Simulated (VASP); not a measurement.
# CmTe (P-6m2) in VASP: further runs

CmTe is run at these levels: r2SCAN+U, PBE+U; tasks: single point.

Program: VASP 6.6.1. These are calculated values, not measurements. Logs are shortened: lines on timing, memory, paths and dates and some standing lists are left out, and cuts for length are marked.

## 1. The cell of the first run

The structure is hexagonal, space group P-6m2 (No. 187). The conventional cell has a = 4.176 Å, b = 4.176 Å, c = 4.168 Å, α = 90.00°, β = 90.00°, γ = 120.00°. Within 4.2 Å of Cm (site symmetry -6m2) lie 6 Te at 3.19 Å and 8 Cm at 4.17 to 4.18 Å. Te (site symmetry -6m2) has 6 Cm at 3.19 Å and 8 Te at 4.17 to 4.18 Å within 4.2 Å.

## 2. Single point, r2SCAN+U, collinear spin

POSCAR

```
CmTe
1.0
    4.1760592173      0.0000000028      0.0000000000
   -2.0880296111      3.6165733685      0.0000000000
    0.0000000000      0.0000000000      4.1682265087
Cm Te
1 1
Direct
    0.0000000000      0.0000000000      0.0000000000
    0.6666666667      0.3333333333      0.5000000000
```

INCAR.step1

```
ALGO     = Normal         # electronic algorithm
EDIFF    = 1E-4           # SCF threshold, eV
ENCUT    = 520            # plane-wave cutoff, eV
GGA      = PE             # functional
ISMEAR   = 0              # smearing method
ISPIN    = 2              # spin polarisation
LASPH    = T              # aspherical terms in the spheres
LCHARG   = F              # write CHGCAR
LDAU     = T              # DFT+U
LDAUJ    = 0 0          
LDAUL    = 3 -1           # shell
LDAUTYPE = 2            
LDAUU    = 2 0            # U, eV
LMAXMIX  = 6              # l up to which the mixer works
LREAL    = F              # projectors in reciprocal space
LWAVE    = T              # write WAVECAR
MAGMOM   = 7 0            # initial moments
NBANDS   = 23             # bands
NELM     = 150            # most SCF steps
PREC     = Accurate       # precision mode
SIGMA    = 0.05           # smearing width, eV
```

INCAR.step2

```
ALGO     = Normal         # electronic algorithm
EDIFF    = 1E-6           # SCF threshold, eV
ENCUT    = 520            # plane-wave cutoff, eV
ISIF     = 2              # what is computed and relaxed
ISMEAR   = 0              # smearing method
ISPIN    = 2              # spin polarisation
ISTART   = 1            
LASPH    = T              # aspherical terms in the spheres
LCHARG   = T              # write CHGCAR
LDAU     = T              # DFT+U
LDAUJ    = 0 0          
LDAUL    = 3 -1           # shell
LDAUPRINT= 1            
LDAUTYPE = 2            
LDAUU    = 2 0            # U, eV
LELF     = T              # ELF
LMAXMIX  = 6              # l up to which the mixer works
LMIXTAU  = T            
LORBIT   = 11             # projections on sites
LREAL    = F              # projectors in reciprocal space
LVHAR    = T            
LWAVE    = F              # write WAVECAR
MAGMOM   = 7 0            # initial moments
METAGGA  = R2SCAN         # meta-GGA
NBANDS   = 23             # bands
NELM     = 150            # most SCF steps
PREC     = Accurate       # precision mode
SIGMA    = 0.05           # smearing width, eV
```

KPOINTS

```
k-points
0
Gamma
  5 5 5
```

Potentials or basis: VASP PAW PBE potentials, release 64 (Cm, Te).

Command:

```console
cat potpaw_PBE.64/Cm/POTCAR potpaw_PBE.64/Te/POTCAR > POTCAR
cp INCAR.step1 INCAR
mpirun -np 1 vasp_std > vasp.out
cp INCAR.step2 INCAR
mpirun -np 1 vasp_std > vasp.out
```

OUTCAR:

```text
EDIFF = 1E-6
   ENCUT = 520
   ISIF = 2
   ISMEAR = 0
   ISPIN = 2
   ISTART = 1
   LASPH = T
   LORBIT = 11
   LREAL = F
   METAGGA = R2SCAN
   NELM = 150
   PREC = Accurate

 ion  position               nearest neighbor table
   1  0.000  0.000  0.000-   2 3.19   2 3.19   2 3.19   2 3.19   2 3.19   2 3.19
   2  0.667  0.333  0.500-   1 3.19   1 3.19   1 3.19   1 3.19   1 3.19   1 3.19

  LATTYP: Found a hexagonal cell.
 ALAT       =     4.1760592173
 C/A-ratio  =     0.9981243780

  Lattice vectors:

 A1 = (   4.1760592173,   0.0000000028,   0.0000000000)
 A2 = (  -2.0880296111,   3.6165733685,   0.0000000000)
 A3 = (   0.0000000000,   0.0000000000,   4.1682265087)

Analysis of symmetry for initial positions (statically):
=====================================================================
 Subroutine PRICEL returns:
 Original cell was already a primitive cell.

 Routine SETGRP: Setting up the symmetry group for a
 hexagonal supercell.

 Subroutine GETGRP returns: Found 12 space group operations
 (whereof 12 operations were pure point group operations)
 out of a pool of 24 trial point group operations.

The static configuration has the point symmetry D_3h.

Analysis of symmetry for dynamics (positions and initial velocities):
=====================================================================
 Subroutine PRICEL returns:
 Original cell was already a primitive cell.

 Routine SETGRP: Setting up the symmetry group for a
 hexagonal supercell.

 Subroutine GETGRP returns: Found 12 space group operations
 (whereof 12 operations were pure point group operations)
 out of a pool of 24 trial point group operations.

The dynamic configuration has the point symmetry D_3h.

Analysis of structural, dynamic, and magnetic symmetry:
=====================================================================
 Subroutine PRICEL returns:
 Original cell was already a primitive cell.

 Routine SETGRP: Setting up the symmetry group for a
 hexagonal supercell.

 Subroutine GETGRP returns: Found 12 space group operations
 (whereof 12 operations were pure point group operations)
 out of a pool of 24 trial point group operations.

The overall configuration has the point symmetry D_3h.

 Subroutine INISYM returns: Found 12 space group operations
 (whereof 12 operations are pure point group operations),
 and found     1 'primitive' translations

----------------------------------------------------------------------------------------

                                     Primitive cell

  volume of cell :      62.9528

  direct lattice vectors                    reciprocal lattice vectors
     4.176059217  0.000000003  0.000000000     0.239460206  0.138252414  0.000000000
[... 114 lines left out ...]
  volume of cell :       62.95
 maximum number of plane-waves:      1708
 NGX is ok and might be reduce to    32
   NGX = 15   NGY = 15   NGZ = 15

atom =   1  type =  1  l = 3

 onsite density matrix

spin component  1

  0.9872 -0.0000  0.0000 -0.0000  0.0000  0.0000 -0.0000
 -0.0000  0.9881  0.0000  0.0000  0.0000 -0.0000 -0.0000
  0.0000  0.0000  0.9873 -0.0000 -0.0000  0.0000 -0.0000
 -0.0000  0.0000 -0.0000  0.9869 -0.0000  0.0000 -0.0000
  0.0000  0.0000 -0.0000 -0.0000  0.9873 -0.0000  0.0000
  0.0000 -0.0000  0.0000  0.0000 -0.0000  0.9881  0.0000
 -0.0000 -0.0000 -0.0000 -0.0000  0.0000  0.0000  0.9862

spin component  2

  0.0028 -0.0000  0.0000 -0.0000  0.0000  0.0000 -0.0000
 -0.0000  0.0111  0.0000  0.0000  0.0000 -0.0000 -0.0000
  0.0000  0.0000  0.0069 -0.0000 -0.0000  0.0000 -0.0000
 -0.0000  0.0000 -0.0000  0.0042 -0.0000  0.0000 -0.0000
  0.0000  0.0000 -0.0000 -0.0000  0.0069 -0.0000  0.0000
  0.0000 -0.0000  0.0000  0.0000 -0.0000  0.0111  0.0000
 -0.0000 -0.0000 -0.0000 -0.0000  0.0000  0.0000  0.0027

 occupancies and eigenvectors

  o =  0.0027  v =  0.0000  0.0000  0.0000  0.0000  0.0000  0.0000  0.0000 -0.0000 -0.0000 -0.0000 -0.0000  0.0000  0.0000 -1.0000      0.0000  0.0000  0.0000  0.0000  0.0000  0.0000  0.0000  0.0000  0.0000  0.0000  0.0000  0.0000  0.0000  0.0000
  o =  0.0028  v =  0.0000  0.0000  0.0000  0.0000  0.0000  0.0000  0.0000  1.0000  0.0000 -0.0000 -0.0000 -0.0000 -0.0000 -0.0000      0.0000  0.0000  0.0000  0.0000  0.0000  0.0000  0.0000  0.0000  0.0000  0.0000  0.0000  0.0000  0.0000  0.0000
  o =  0.0042  v =  0.0000  0.0000  0.0000  0.0000  0.0000  0.0000  0.0000 -0.0000  0.0000 -0.0000 -1.0000 -0.0000  0.0000  0.0000      0.0000  0.0000  0.0000  0.0000  0.0000  0.0000  0.0000  0.0000  0.0000  0.0000  0.0000  0.0000  0.0000  0.0000
  o =  0.0069  v =  0.0000  0.0000  0.0000  0.0000  0.0000  0.0000  0.0000 -0.0000  0.0000 -0.5604  0.0000 -0.8282  0.0000  0.0000      0.0000  0.0000  0.0000  0.0000  0.0000  0.0000  0.0000  0.0000  0.0000  0.0000  0.0000  0.0000  0.0000  0.0000
  o =  0.0069  v =  0.0000  0.0000  0.0000  0.0000  0.0000  0.0000  0.0000 -0.0000  0.0000  0.8282 -0.0000 -0.5604 -0.0000 -0.0000      0.0000  0.0000  0.0000  0.0000  0.0000  0.0000  0.0000  0.0000  0.0000  0.0000  0.0000  0.0000  0.0000  0.0000
  o =  0.0111  v =  0.0000  0.0000  0.0000  0.0000  0.0000  0.0000  0.0000 -0.0000  0.9962  0.0000  0.0000  0.0000  0.0867  0.0000      0.0000  0.0000  0.0000  0.0000  0.0000  0.0000  0.0000  0.0000  0.0000  0.0000  0.0000  0.0000  0.0000  0.0000
  o =  0.0111  v =  0.0000  0.0000  0.0000  0.0000  0.0000  0.0000  0.0000 -0.0000  0.0867 -0.0000 -0.0000  0.0000 -0.9962 -0.0000      0.0000  0.0000  0.0000  0.0000  0.0000  0.0000  0.0000  0.0000  0.0000  0.0000  0.0000  0.0000  0.0000  0.0000
  o =  0.9862  v = -0.0000 -0.0000 -0.0000  0.0000  0.0000  0.0000 -1.0000  0.0000  0.0000  0.0000  0.0000  0.0000  0.0000  0.0000      0.0000  0.0000  0.0000  0.0000  0.0000  0.0000  0.0000  0.0000  0.0000  0.0000  0.0000  0.0000  0.0000  0.0000
  o =  0.9869  v =  0.0000  0.0000  0.0000 -1.0000 -0.0000  0.0000 -0.0000  0.0000  0.0000  0.0000  0.0000  0.0000  0.0000  0.0000      0.0000  0.0000  0.0000  0.0000  0.0000  0.0000  0.0000  0.0000  0.0000  0.0000  0.0000  0.0000  0.0000  0.0000
  o =  0.9872  v =  1.0000  0.0000 -0.0000  0.0000 -0.0000 -0.0000 -0.0000  0.0000  0.0000  0.0000  0.0000  0.0000  0.0000  0.0000      0.0000  0.0000  0.0000  0.0000  0.0000  0.0000  0.0000  0.0000  0.0000  0.0000  0.0000  0.0000  0.0000  0.0000
  o =  0.9873  v =  0.0000  0.0000  0.5608  0.0000  0.8280  0.0000 -0.0000  0.0000  0.0000  0.0000  0.0000  0.0000  0.0000  0.0000      0.0000  0.0000  0.0000  0.0000  0.0000  0.0000  0.0000  0.0000  0.0000  0.0000  0.0000  0.0000  0.0000  0.0000
  o =  0.9873  v = -0.0000  0.0000  0.8280  0.0000 -0.5608  0.0000 -0.0000  0.0000  0.0000  0.0000  0.0000  0.0000  0.0000  0.0000      0.0000  0.0000  0.0000  0.0000  0.0000  0.0000  0.0000  0.0000  0.0000  0.0000  0.0000  0.0000  0.0000  0.0000
  o =  0.9881  v = -0.0000  0.9311 -0.0000  0.0000  0.0000  0.3647 -0.0000  0.0000  0.0000  0.0000  0.0000  0.0000  0.0000  0.0000      0.0000  0.0000  0.0000  0.0000  0.0000  0.0000  0.0000  0.0000  0.0000  0.0000  0.0000  0.0000  0.0000  0.0000
  o =  0.9881  v =  0.0000 -0.3647  0.0000  0.0000 -0.0000  0.9311  0.0000  0.0000  0.0000  0.0000  0.0000  0.0000  0.0000  0.0000      0.0000  0.0000  0.0000  0.0000  0.0000  0.0000  0.0000  0.0000  0.0000  0.0000  0.0000  0.0000  0.0000  0.0000

 number of electron      23.9999999 magnetization       7.9679961

 Free energy of the ion-electron system (eV)
  ---------------------------------------------------
  ext. energy  EPLUGINS =         0.00000000
  ---------------------------------------------------
  free energy    TOTEN  =      -122.93948223 eV

  energy without entropy =     -122.93897541  energy(sigma->0) =     -122.93922882

 E-fermi :   8.7704     XC(G=0): -10.5689

 val. band max:        8.5249046739   @ k =   0.0000   0.0000   0.2000
 cond. band min:       8.8123103297   @ k =   0.2000   0.0000   0.0000
 fundamental gap:      0.2874056557
 Fermi energy:         8.7703990955

 spin component 1

 k-point     1 :       0.0000    0.0000    0.0000
  band No.  band energies     occupation
      1     -45.9533      1.00000
      2     -15.0513      1.00000
      3     -15.0022      1.00000
      4     -15.0022      1.00000
      5      -4.5030      1.00000
      6       3.3386      1.00000
[... 379 lines left out ...]
     22      14.9827      0.00000
     23      15.5823      0.00000
 Fermi energy:         8.7703990955

 spin component 2

 k-point     1 :       0.0000    0.0000    0.0000
  band No.  band energies     occupation
      1     -41.2488      1.00000
      2     -11.9165      1.00000
      3     -11.7888      1.00000
      4     -11.7888      1.00000
      5      -4.4477      1.00000
      6       6.2618      1.00000
[... 379 lines left out ...]
     22      16.2695      0.00000
     23      16.9903      0.00000

------------------------ aborting loop because EDIFF is reached ----------------------------------------

  FORCE on cell =-STRESS in cart. coord.  units (eV):
  Direction    XX          YY          ZZ          XY          YZ          ZX
  --------------------------------------------------------------------------------------
  -------------------------------------------------------------------------------------
  Total       -0.1263938     -0.1263938     -0.1414296      0.0000000     -0.0000000      0.0000000
  in kB       -3.2167790     -3.2167790     -3.5994465      0.0000000     -0.0000000      0.0000000
  external PRESSURE =      -3.3443349 kB  Pullay stress =       0.0000000 kB

 VOLUME and BASIS-vectors are now :
 -----------------------------------------------------------------------------
  energy-cutoff  :      520.00
  volume of cell :       62.95
      direct lattice vectors                 reciprocal lattice vectors
     4.176059217  0.000000003  0.000000000     0.239460206  0.138252414  0.000000000
    -2.088029611  3.616573369  0.000000000    -0.000000000  0.276504829  0.000000000
     0.000000000  0.000000000  4.168226509     0.000000000  0.000000000  0.239910187

 POSITION                                       TOTAL-FORCE (eV/Angst)
 -----------------------------------------------------------------------------------
      0.00000      0.00000      0.00000         0.000000     -0.000000      0.000000
      2.08803      1.20552      2.08411        -0.000000      0.000000      0.000000
 -----------------------------------------------------------------------------------
    total drift:                                0.000001     -0.000000      0.000000

  FREE ENERGIE OF THE ION-ELECTRON SYSTEM (eV)
  ---------------------------------------------------
  free  energy   TOTEN  =      -122.9394822347 eV

  energy  without entropy=     -122.9389754086  energy(sigma->0) =     -122.93922882

 total charge

# of ion       s       p       d       f       tot
--------------------------------------------------
    1        2.139   6.280   0.755   6.942  16.116
    2        1.343   2.170   0.032   0.000   3.545
--------------------------------------------------
tot          3.482   8.450   0.787   6.942  19.662

 magnetization (x)

# of ion       s       p       d       f       tot
--------------------------------------------------
    1        0.045  -0.318   0.418   6.854   6.998
    2       -0.008  -0.091   0.022   0.000  -0.077
--------------------------------------------------
tot          0.037  -0.409   0.439   6.854   6.921
```

Wall time 2.7 min (1 thread of Intel Xeon Platinum 8488C (Sapphire Rapids), shared host); peak memory 0.25 GiB.

What came out:

| Item | Value |
| --- | --- |
| Free energy | -122.9395 eV |
| Pressure | -0.3 GPa |
| Band gap on the k mesh | zero (filled and empty bands overlap) |
| Net moment | 7.97 μB per cell |
| Site moments | Cm +7.00; Te -0.08 μB |
| Valence electrons inside the program's atomic spheres | Cm 16.12; Te 3.54 |

Eigenvalues of the final occupation matrices:
| site | spin | trace | eigenvalues |
| --- | --- | --- | --- |
| site 1 f | 1 | 6.91 | 0.99 0.99 0.99 0.99 0.99 0.99 0.99 |
| site 1 f | 2 | 0.05 | 0.00 0.00 0.00 0.01 0.01 0.01 0.01 |

Caveat: the magnetic or orbital state may not be the lowest; the PAW data sets were made with another functional, which shifts forces and pressure a little; spin-orbit coupling is left out, which moves the levels of the heavy elements; the U is typed as a test and isn't derived for this compound.

## 3. Single point, PBE+U, collinear spin

This run uses another cell than the first one, of 36.94 Å³/atom.

INCAR

```
ALGO = Fast ; EDIFF = 1E-6
ENCUT = 520 ; GGA = PE
ISIF = 2 ; ISMEAR = 0
ISPIN = 2 ; LASPH = True
LCHARG = True ; LDAU = True
LDAUJ = 0 0 ; LDAUL = 3 -1
LDAUPRINT = 1 ; LDAUTYPE = 2
LDAUU = 2 0 ; LELF = True
LMAXMIX = 6 ; LORBIT = 11
LREAL = False ; LVHAR = True
LWAVE = False ; MAGMOM = 7 0
NBANDS = 23 ; NELM = 150
PREC = Accurate ; SIGMA = 0.05
```

KPOINTS

```
k-points
0
Gamma
  6 6 6
```

POSCAR

```
CmTe
1.0
    4.4381800662      0.0000000000      0.0000000000
   -2.2190900383      3.8435766809      0.0000000000
    0.0000000000      0.0000000000      4.3314438626
Cm Te
1 1
Direct
    0.0000000000      0.0000000000      0.0000000000
    0.6666666667      0.3333333333      0.5000000000
```

Potentials or basis: VASP PAW PBE potentials, release 64 (Cm, Te).

Command:

```console
cat potpaw_PBE.64/Cm/POTCAR potpaw_PBE.64/Te/POTCAR > POTCAR
mpirun -np 1 vasp_std > vasp.out
```

Run time: 11 min. Hardware: 1 thread of Intel Xeon Platinum 8488C (Sapphire Rapids), shared host; peak memory 0.32 GiB.

Results (log left out):

```
Free energy                                           : -22.7237 eV
Pressure                                              : -6.3 GPa
Net moment                                            : -7.94 μB per cell
Site moments                                          : Cm -7.17; Te +0.07 μB
Valence electrons inside the program's atomic spheres : Cm 15.95; Te 3.40
```

Stress tensor (GPa, compression positive):
```
-6.18  0.00  0.00
 0.00 -6.18  0.00
 0.00  0.00 -6.50
```

Levels at points of the mesh, in eV from the Fermi level:
Spin up:
| k point | band 4 | band 5 | band 6 | band 7 | band 8 | band 9 | band 10 | band 11 | band 12 | band 13 |
| --- | --- | --- | --- | --- | --- | --- | --- | --- | --- | --- |
| (0.00, 0.00, 0.00) | -20.24 | -12.08 | -2.28 | -2.28 | -2.17 | -0.33 | 0.24 | 0.67 | 0.67 | 0.71 |
| (0.50, 0.00, 0.00) | -20.27 | -11.41 | -4.82 | -2.66 | -2.36 | 0.07 | 0.66 | 0.69 | 0.76 | 0.78 |
| (0.00, 0.00, 0.50) | -20.23 | -11.38 | -5.29 | -2.17 | -2.17 | 0.63 | 0.63 | 0.84 | 0.84 | 0.89 |
| (0.50, 0.00, 0.50) | -20.26 | -11.34 | -4.03 | -3.75 | -2.90 | 0.56 | 0.59 | 0.71 | 0.77 | 0.78 |
Spin down:
| k point | band 14 | band 15 | band 16 | band 17 | band 18 | band 19 |
| --- | --- | --- | --- | --- | --- | --- |
| (0.00, 0.00, 0.00) | -1.82 | -0.36 | 1.83 | 1.83 | 2.15 | 2.15 |
| (0.50, 0.00, 0.00) | -2.74 | -2.20 | -1.22 | 1.40 | 1.89 | 2.23 |
| (0.00, 0.00, 0.50) | -2.04 | -2.04 | 0.20 | 0.20 | 1.79 | 1.79 |
| (0.50, 0.00, 0.50) | -3.92 | -3.10 | -0.90 | 1.80 | 1.83 | 2.47 |

Eigenvalues of the final occupation matrices:
```
    site  spin  trace                         eigenvalues
site 1 f     1   0.05  0.00 0.00 0.00 0.01 0.01 0.01 0.01
site 1 f     2   6.91  0.98 0.98 0.99 0.99 0.99 0.99 0.99
```

Caveat: the magnetic or orbital state may not be the lowest; the cell stands under tension; spin-orbit coupling is left out, which moves the levels of the heavy elements; the U is typed as a test and isn't derived for this compound.

The gap in the log of VASP goes by the Fermi energy; the results here count the filled bands.